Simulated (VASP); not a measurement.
# Se (Fd-3m) in VASP: further runs, part 2 of 2

VASP 6.6.1.

## Step 4: Single point, r2SCAN

This run uses another cell than the first one, of 32.07 Å³/atom.

The input, POSCAR:

```
Se
1.0
    0.0000000000      3.1769835112      3.1769835112
    3.1769835112      0.0000000000      3.1769835112
    3.1769835112      3.1769835112      0.0000000000
Se
2
Direct
    0.0000000000      0.0000000000      0.0000000000
    0.2500000000      0.2500000000      0.2500000000
```

The input, INCAR.step1:

```
SYSTEM = Se
PREC = Accurate
ENCUT = 520
ISMEAR = -1
SIGMA = 0.1
LREAL = .False.
LASPH = .True.
NELM = 60
NBANDS = 13
GGA = PE
ALGO = Normal
EDIFF = 1E-4
LWAVE = .True.
LCHARG = .False.
```

The input, INCAR.step2:

```
SYSTEM = Se
PREC = Accurate
ENCUT = 520
EDIFF = 1E-6
ISMEAR = -1
SIGMA = 0.1
LREAL = .False.
LASPH = .True.
NELM = 60
ALGO = Normal
ISIF = 2
LWAVE = .False.
LCHARG = .False.
METAGGA = R2SCAN
LMIXTAU = .True.
NBANDS = 13
ISTART = 1
```

The input, KPOINTS:

```
regular mesh
0
Gamma
  9 9 9
  0 0 0
```

Potentials or basis: VASP PAW PBE potentials, release 64 (Se).

Command:

```sh
$ cat potpaw_PBE.64/Se/POTCAR > POTCAR
$ cp INCAR.step1 INCAR
$ mpirun -np 1 vasp_std > vasp.out
$ cp INCAR.step2 INCAR
$ mpirun -np 1 vasp_std > vasp.out
```

OUTCAR:

```text
SYSTEM = Se
   PREC = Accurate
   ENCUT = 520
   EDIFF = 1E-6
   ISMEAR = -1
   LREAL = .False.
   LASPH = .True.
   NELM = 60
   ISIF = 2
   METAGGA = R2SCAN
   ISTART = 1

 ion  position               nearest neighbor table
   1  0.000  0.000  0.000-   2 2.75   2 2.75   2 2.75   2 2.75
   2  0.250  0.250  0.250-   1 2.75   1 2.75   1 2.75   1 2.75

  LATTYP: Found a face centered cubic cell.
 ALAT       =     6.3539670224

  Lattice vectors:

 A1 = (   0.0000000000,   3.1769835112,   3.1769835112)
 A2 = (   3.1769835112,   0.0000000000,   3.1769835112)
 A3 = (   3.1769835112,   3.1769835112,   0.0000000000)

Analysis of symmetry for initial positions (statically):
=====================================================================
 Subroutine PRICEL returns:
 Original cell was already a primitive cell.

 Routine SETGRP: Setting up the symmetry group for a
 face centered cubic supercell.

 Subroutine GETGRP returns: Found 48 space group operations
 (whereof 24 operations were pure point group operations)
 out of a pool of 48 trial point group operations.

The static configuration has the point symmetry T_d .
[... 175 lines left out ...]
      4      -1.8479      2.00000
      5      -1.8478      2.00000
      6       0.9327      1.99914
      7       0.9327      1.99914
      8       0.9327      1.99914
      9       6.4509      0.00000
     10       9.9006      0.00000
     11       9.9006      0.00000
     12      11.7659      0.00000
     13      11.7659      0.00000
[... 354 lines left out ...]
  band No.  band energies     occupation
      1     -12.4835      2.00000
      2     -11.6505      2.00000
      3      -3.3039      2.00000
      4      -3.3039      2.00000
      5      -0.2945      2.00000
      6      -0.1856      2.00000
      7       3.7926      0.00000
      8       3.7926      0.00000
      9       7.7841      0.00000
     10       8.7944      0.00000
     11      12.1526      0.00000
     12      12.1526      0.00000
     13      12.7590      0.00000

 [... further k-points ...]

------------------------ aborting loop because EDIFF is reached ----------------------------------------

  FORCE on cell =-STRESS in cart. coord.  units (eV):
  Direction    XX          YY          ZZ          XY          YZ          ZX
  --------------------------------------------------------------------------------------
  -------------------------------------------------------------------------------------
  Total       -0.4972148     -0.4972148     -0.4972148      0.0000000      0.0000000      0.0000000
  in kB      -12.4216631    -12.4216631    -12.4216631      0.0000000      0.0000000      0.0000000
  external PRESSURE =     -12.4216631 kB  Pullay stress =       0.0000000 kB

 VOLUME and BASIS-vectors are now :
 -----------------------------------------------------------------------------
  energy-cutoff  :      520.00
  volume of cell :       64.13
      direct lattice vectors                 reciprocal lattice vectors
     0.000000000  3.176983511  3.176983511    -0.157381994  0.157381994  0.157381994
     3.176983511  0.000000000  3.176983511     0.157381994 -0.157381994  0.157381994
     3.176983511  3.176983511  0.000000000     0.157381994  0.157381994 -0.157381994

 POSITION                                       TOTAL-FORCE (eV/Angst)
 -----------------------------------------------------------------------------------
      0.00000      0.00000      0.00000        -0.000000     -0.000000     -0.000000
      1.58849      1.58849      1.58849         0.000000      0.000000      0.000000
 -----------------------------------------------------------------------------------
    total drift:                                0.000000      0.000000      0.000000

  FREE ENERGIE OF THE ION-ELECTRON SYSTEM (eV)
  ---------------------------------------------------
  free  energy   TOTEN  =       -27.3032358420 eV

  energy  without entropy=      -27.2466852446  energy(sigma->0) =      -27.27496054
```

OUTCAR.step1:

```text
SYSTEM = Se
   PREC = Accurate
   ENCUT = 520
   ISMEAR = -1
   LREAL = .False.
   LASPH = .True.
[... 607 lines left out ...]
      0.00000      0.00000      0.00000         0.000000     -0.000000     -0.000000
      1.58849      1.58849      1.58849        -0.000000      0.000000      0.000000
 -----------------------------------------------------------------------------------
    total drift:                                0.000000      0.000000      0.000000

  FREE ENERGIE OF THE ION-ELECTRON SYSTEM (eV)
  ---------------------------------------------------
  free  energy   TOTEN  =        -6.0210538369 eV

  energy  without entropy=       -5.9634347038  energy(sigma->0) =       -5.99224427
```

Run time: 95 s. Hardware: 1 thread of Intel Xeon 8481C, shared host; peak memory 0.22 GiB.

What came out:

| Property | Result |
| --- | --- |
| Free energy | -27.3032 eV |
| Pressure | -1.2 GPa |
| Band gap on the k mesh | zero (bands 6 and 7 overlap by 1.07 eV) |

Caveat: the PAW data sets were made with another functional, which shifts forces and pressure a little.

## Step 5: Summary

| level | cell | k mesh | smearing | gap on the mesh (eV) | pressure (GPa) |
| --- | --- | --- | --- | --- | --- |
| r2SCAN | a = 4.537 Å, angles 60.0°, 2 atoms | 9 × 9 × 9 | fermi-dirac 0.1 eV | none | -2.3 |
| PBE | a = 4.387 Å, angles 60.0°, 2 atoms | 15 × 15 × 15 | fermi-dirac 0.0612256 eV | none | 2.8 |
| r2SCAN | a = 4.493 Å, angles 60.0°, 2 atoms | 9 × 9 × 9 | fermi-dirac 0.1 eV | none | -1.2 |

Alike in all rows: task single point; potentials or basis VASP PAW PBE potentials, release 64 (Se); no spin polarisation; cutoff (eV) 520.

Caveats: the PAW data sets were made with another functional, which shifts forces and pressure a little (at least some runs).

Absolute energies hang on the potentials; compare differences alone.
